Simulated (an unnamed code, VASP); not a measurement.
**GaN in VASP and in the unnamed code**

```xyz
2
Lattice="3.1866 0.0000 0.0000 -1.5933 2.7596 0.0000 0.0000 0.0000 22.5800" Properties=species:S:1:pos:R:3 pbc="T T T"
Ga    0.0000    1.8398    7.4483
N     1.5933    0.9199    7.4442
```

Alike in both runs: task single point; functional LDA; k mesh 12 × 12 × 1; occupations gaussian, width 0.04 eV; no spin polarisation.

|  | VASP | unnamed code |
| --- | --- | --- |
| version | VASP 6.6.1 | unnamed code |
| potentials or method | VASP PAW LDA potentials, release 64 (Ga_d, N), cutoff 520 eV | scalar-relativistic, plane waves, PAW |
| valence electrons in the cell | 18 | 18 |

|  | VASP | unnamed code | unnamed code less VASP |
| --- | --- | --- | --- |
| gap on the k mesh at the Fermi level (eV) | 2.29 | 2.28 | -0.011 |
| least direct gap on the mesh (eV) | 2.58 | 2.57 | -0.008 |
| rms of the force components (eV/Å) | 0.010 | 0.010 | +0.0001 |

LDA's correlation is that of Perdew and Zunger in VASP and of Perdew and Wang (1992) in the unnamed code. Atom by atom the forces differ by 0.000 eV/Å (rms over components). The unnamed code's warnings: xc potential rough in thin density.

Run times:

|  | VASP | unnamed code |
| --- | --- | --- |
| wall time | not given | 4 s |
| run on | 1 core | 2 threads |
| processor | Intel Xeon Platinum 8488C (Sapphire Rapids) | Intel Xeon Platinum 8375C (Ice Lake) |
| launch command | `mpirun -np 1 vasp_std > vasp.out` | `dft run input.yaml --threads 2 --pin off --max-ram 5120MiB --backend cpu --events-out ev --progress --plain --runs-dir out` |

Each run was timed once on a host shared with other jobs, which can slow it. A time includes anything else that the run computed. The unnamed code was a development build.
